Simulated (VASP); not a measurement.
A run of VASP 6.6.1:

File POSCAR.step1:

```
Os
1.0
    2.6591551098      0.0000000000      0.0000000000
   -1.3295775549      2.3028958777      0.0000000000
    0.0000000000      0.0000000000      4.2012919526
Os
2
Direct
    0.6666666667      0.3333333333      0.7500000000
    0.3333333333      0.6666666667      0.2500000000
```

Contents of POSCAR.step2:

```
Os
1.0
    2.6971481730      0.0000000000      0.0000000000
   -1.3485740865      2.3357988356      0.0000000000
    0.0000000000      0.0000000000      4.2613185190
Os
2
Direct
    0.6666666667      0.3333333333      0.7500000000
    0.3333333333      0.6666666667      0.2500000000
```

The input POSCAR.step3:

```
Os
1.0
    2.7341000000      0.0000000000      0.0000000000
   -1.3670500000      2.3678000565      0.0000000000
    0.0000000000      0.0000000000      4.3197000000
Os
2
Direct
    0.6666666667      0.3333333333      0.7500000000
    0.3333333333      0.6666666667      0.2500000000
```

POSCAR.step4

```
Os
1.0
    2.7700791260      0.0000000000      0.0000000000
   -1.3850395630      2.3989588936      0.0000000000
    0.0000000000      0.0000000000      4.3765446767
Os
2
Direct
    0.6666666667      0.3333333333      0.7500000000
    0.3333333333      0.6666666667      0.2500000000
```

File POSCAR.step5:

```
Os
1.0
    2.8051471415      0.0000000000      0.0000000000
   -1.4025735707      2.4293286859      0.0000000000
    0.0000000000      0.0000000000      4.4319498581
Os
2
Direct
    0.6666666667      0.3333333333      0.7500000000
    0.3333333333      0.6666666667      0.2500000000
```

The input INCAR:

```
SYSTEM = Os
GGA = PS ; ISMEAR = 1
SIGMA = 0.1 ; LWAVE = .FALSE.
LCHARG = .FALSE. ; ISIF = 2
NSW = 0 ; PREC = Accurate
LASPH = .TRUE. ; LREAL = .FALSE.
ALGO = Normal ; EDIFF = 1E-6
NELM = 120 ; GGA_COMPAT = .FALSE.
ENCUT = 300
```

File KPOINTS:

```
Automatic mesh
0
Gamma
  15 15 9
  0 0 0
```

Potentials or basis: VASP PAW PBE potentials, release 64 (Os).

The run is started by

```bash
$ cat potpaw_PBE.64/Os/POTCAR > POTCAR
$ cp POSCAR.step1 POSCAR
$ mpirun -np 1 vasp_std > vasp.out
$ cp POSCAR.step2 POSCAR
$ mpirun -np 1 vasp_std > vasp.out
$ cp POSCAR.step3 POSCAR
$ mpirun -np 1 vasp_std > vasp.out
$ cp POSCAR.step4 POSCAR
$ mpirun -np 1 vasp_std > vasp.out
$ cp POSCAR.step5 POSCAR
$ mpirun -np 1 vasp_std > vasp.out
```

Hardware: 1 thread of Intel(R) Xeon(R) Platinum 8488C (Sapphire Rapids), with other jobs on the host.

Q: How long does it take, and how much memory?

A: Wall time 52 s on 1 thread of Intel(R) Xeon(R) Platinum 8488C (Sapphire Rapids), on a shared host, peak memory 0.13 GiB. Counts: k points 135.
